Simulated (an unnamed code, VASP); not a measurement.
Two plane-wave programs on AlN

Contents of INCAR:

```
SYSTEM = AlN
  PREC = Accurate
  ENCUT = 600
  EDIFF = 1E-7
  ISMEAR = 0
  SIGMA = 0.1
  LREAL = .FALSE.
  LASPH = .TRUE.
  NELM = 60
  ALGO = Normal
  ISIF = 3
  LWAVE = .FALSE.
  LCHARG = .FALSE.
  GGA = PE
  IBRION = 2
  NSW = 90
  EDIFFG = -0.04
```

Contents of KPOINTS:

```
Automatic mesh
0
G
  8 8 8
  0 0 0
```

File POSCAR:

```
AlN
1.0
   -1.3089251800      1.4058367800      4.9528860800
    1.3089251800     -1.4058367800      4.9528860800
    1.3089251800      1.4058367800     -4.9528860800
Al N
2 2
Direct
    0.4386600000      0.4386600000      0.0000000000
    0.1882499900      0.1882499900      0.0000000000
    0.0613400000      0.5613400000      0.5000000000
    0.3117500100      0.8117500100      0.5000000000
```

Input for the unnamed code:

```yaml
crystal:
  lattice:
    - [-1.30892518, 1.40583678, 4.95288608]
    - [1.30892518, -1.40583678, 4.95288608]
    - [1.30892518, 1.40583678, -4.95288608]
  atoms:
    - { symbol: Al, position: [0.43866, 0.43866, 0.0] }
    - { symbol: Al, position: [0.18824999, 0.18824999, 0.0] }
    - { symbol: "N", position: [0.06134, 0.56134, 0.5] }
    - { symbol: "N", position: [0.31175001, 0.81175001, 0.5] }
basis:
  ecutwfc: 420
kpoints:
  mp_grid: { grid: [8, 8, 8] }
hamiltonian:
  xc: pbe
scf:
  occupations: { method: gaussian, width: 0.1 }
  lower_state_search: "off"
output:
  forces: true
  stress: true
  eigenvalues: true
relax:
  adjacent_minimum: "off"
  f_tol: 0.04
  max_steps: 70
  cell: { stress_tol: 0.4 }
```

Alike in both runs: task relaxation of cell and atoms; functional PBE; k mesh 8 × 8 × 8; occupations gaussian, width 0.1 eV; no spin polarisation.

```csv
,VASP,unnamed code
version,VASP 6.6.1,unnamed code
potentials or method,"VASP PAW PBE potentials, release 64 (Al, N), cutoff 600 eV","scalar-relativistic, plane waves, PAW"
valence electrons in the cell,16,16
```

The unnamed code gave:

- gap on the k mesh at the Fermi level, each at its own relaxed structure (eV): 0.38
- relaxed volume (Å³/atom): 11.21
- relaxed cell length with the largest relative difference (Å): 5.413

Task: Estimate VASP's values.

Result: gap on the k mesh at the Fermi level, each at its own relaxed structure (eV): 0.35; relaxed volume (Å³/atom): 11.22; relaxed cell length with the largest relative difference (Å): 5.415.

Noted on VASP's run: the volume moved by over 15 %.

Run times:

- unnamed code: 74 s of wall time on 1 thread of an Intel Xeon at 2.5 GHz (Skylake/Cascade Lake), started by `dft run input.yaml --threads 1 --pin off --max-ram 2560MiB --backend cpu --events-out ev --progress --plain --runs-dir out`.

Each time is that of a single run on a host shared with other jobs, which can slow it. The unnamed code's time covers its whole relaxation, of 8 steps. The unnamed code was a development build. These times show the scale of the cost.
